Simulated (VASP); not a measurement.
Set up this calculation in VASP 6.6.1, as the native input.

| Item | Value |
| --- | --- |
| Task | single point |
| Functional | PBE |
| Potentials or basis | VASP PAW PBE potentials, release 64 (Ge_d) |
| Cutoff | 410 eV |
| k mesh | 12 × 12 × 12 |
| Occupations | gaussian, width 0.1 eV |
| Spin | no spin polarisation |
| Dipole correction | no |
| k mesh for the DOS | 18 × 18 × 18 |
| Occupations for the DOS | tetrahedron |
| Further INCAR settings | ALGO = Normal; EDIFF = 1e-06 |

Ge:

```
Ge
1.0
     0.00000    2.88078    2.88078
     2.88078    0.00000    2.88078
     2.88078    2.88078    0.00000
Ge
2
Direct
  0.00000 0.00000 0.00000
  0.25000 0.25000 0.25000
```

One way to write it, as run:

POSCAR

```
Ge
1.0
    0.0000000000      2.8807770175      2.8807770175
    2.8807770175      0.0000000000      2.8807770175
    2.8807770175      2.8807770175      0.0000000000
Ge
2
Direct
    0.0000000000      0.0000000000      0.0000000000
    0.2500000000      0.2500000000      0.2500000000
```

INCAR.step1

```
ALGO = Normal ; EDIFF = 1E-6
ENCUT = 410 ; GGA = PE
GGA_COMPAT = F ; ISIF = 2
ISMEAR = 0 ; LASPH = T
LCHARG = T ; LORBIT = 11
LREAL = F ; LWAVE = F
NBANDS = 21 ; NEDOS = 2001
NELM = 120 ; PREC = Accurate
SIGMA = 0.1
```

KPOINTS.step1

```
k-points
0
Gamma
  12 12 12
```

INCAR.step2

```
ALGO = Normal ; EDIFF = 1E-6
ENCUT = 410 ; GGA = PE
GGA_COMPAT = F ; ICHARG = 11
ISIF = 2 ; ISMEAR = -5
LASPH = T ; LCHARG = F
LORBIT = 11 ; LREAL = F
LWAVE = F ; NEDOS = 2001
NELM = 120 ; PREC = Accurate
SIGMA = 0.1
```

KPOINTS.step2

```
k-points
0
Gamma
  18 18 18
```

Potentials or basis: VASP PAW PBE potentials, release 64 (Ge_d).

The run is started by

```bash
$ cat potpaw_PBE.64/Ge_d/POTCAR > POTCAR
$ cp INCAR.step1 INCAR
$ cp KPOINTS.step1 KPOINTS
$ mpirun -np 1 vasp_std > vasp.out
$ cp INCAR.step2 INCAR
$ cp KPOINTS.step2 KPOINTS
$ mpirun -np 1 vasp_std > vasp.out
```

Results of the run:

```json
{"Valence electrons inside the program's atomic spheres": "Ge 12.36"}
```

Wall time 110 s on 1 thread of Intel(R) Xeon(R) Processor (Emerald Rapids) (shared host), peak memory 0.22 GiB.
